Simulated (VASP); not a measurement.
Input of a VASP 6.6.1 run:

Contents of POSCAR:

```
TePt
1.0
    0.0000000000      2.9824395846      2.9824395846
    2.9824395846      0.0000000000      2.9824395846
    2.9824395846      2.9824395846      0.0000000000
Pt Te
1 1
Direct
    0.0000000000      0.0000000000      0.0000000000
    0.2500000000      0.2500000000      0.2500000000
```

INCAR.step1

```
SYSTEM = TePt
ALGO = Normal ; EDIFF = 1E-5
ENCUT = 520 ; GGA = PE
ISIF = 2 ; ISMEAR = -1
LASPH = .True. ; LREAL = .False.
LWAVE = .True. ; NBANDS = 15
NELM = 80 ; PREC = Accurate
SIGMA = 0.05
```

INCAR.step2

```
SYSTEM = TePt
AEXX = 0.25 ; ALGO = Normal
EDIFF = 1E-6 ; ENCUT = 520
GGA = PE ; HFSCREEN = 0.3
ISIF = 2 ; ISMEAR = -1
ISTART = 1 ; LASPH = .True.
LCHARG = .True. ; LELF = .True.
LHFCALC = .True. ; LREAL = .False.
LVHAR = .True. ; LWAVE = .False.
NBANDS = 15 ; NELM = 80
PREC = Accurate ; PRECFOCK = Normal
SIGMA = 0.05
```

File KPOINTS:

```
k-points
0
Gamma
  4 4 4
  0 0 0
```

Potentials or basis: VASP PAW PBE potentials, release 64 (Pt, Te).

Command:

```bash
$ cat potpaw_PBE.64/Pt/POTCAR potpaw_PBE.64/Te/POTCAR > POTCAR
$ cp INCAR.step1 INCAR
$ mpirun -np 1 vasp_std > vasp.out
$ cp INCAR.step2 INCAR
$ mpirun -np 1 vasp_std > vasp.out
```

(1) Predict the pressure.

(2) Predict the band gap on the k mesh.

## Answers

(1) -0.3 GPa.

(2) zero (bands 8 and 9 overlap by 4.52 eV).

Caveat: the k points lie up to 0.46 Å⁻¹ apart, too coarse for converged energies and pressures of a metal; the PAW data sets were made with another functional, which shifts forces and pressure a little; spin-orbit coupling is left out, which moves the levels of the heavy elements.

Cost: the VASP run behind this (2 atoms in its input) took 5.9 min of wall time on one MPI rank of Intel Xeon Platinum 8259CL (Skylake/Cascade Lake). The host was shared with other jobs.
